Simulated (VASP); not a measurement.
Input of a VASP 6.6.1 run:

The input INCAR:

```
SYSTEM = MgSe
  ALGO = Normal
  EDIFF = 1E-6
  ENCUT = 600
  GGA = PE
  GGA_COMPAT = .FALSE.
  ISIF = 2
  ISMEAR = 0
  LASPH = .TRUE.
  LCHARG = .FALSE.
  LREAL = .FALSE.
  LWAVE = .FALSE.
  NBANDS = 11
  NELM = 120
  PREC = Accurate
  SIGMA = 0.017
```

The input KPOINTS:

```
k-points
0
G
  7 7 10
  0 0 0
```

File POSCAR:

```
MgSe
1.0
    4.4902595100      0.0000000000      0.0000000000
   -2.2451297500      3.8886788000      0.0000000000
    0.0000000000      0.0000000000      2.7588116000
Mg Se
1 1
Direct
    0.0000000000      0.0000000000      0.0000000000
    0.6666666700      0.3333333300      0.5000000000
```

Potentials or basis: VASP PAW PBE potentials, release 64 (Mg, Se).

Launch:

```sh
$ cat potpaw_PBE.64/Mg/POTCAR potpaw_PBE.64/Se/POTCAR > POTCAR
$ mpirun -np 1 vasp_std > vasp.out
```

What does it give for the pressure?

2.7 GPa.

What does it give for the band gap on the k mesh?

Zero (bands 4 and 5 overlap by 2.54 eV).

Stress tensor (GPa, compression positive):
```
-1.90  0.00  0.00
 0.00 -1.90  0.00
 0.00  0.00 11.80
```

Caveat: the stress differs along the axes, from -2 to 12 GPa.

Cost: the PBE single point behind this (2 atoms in its input) took 29 s of wall time on one MPI rank of Intel Xeon 8259CL. The host was shared, so the time is rough.
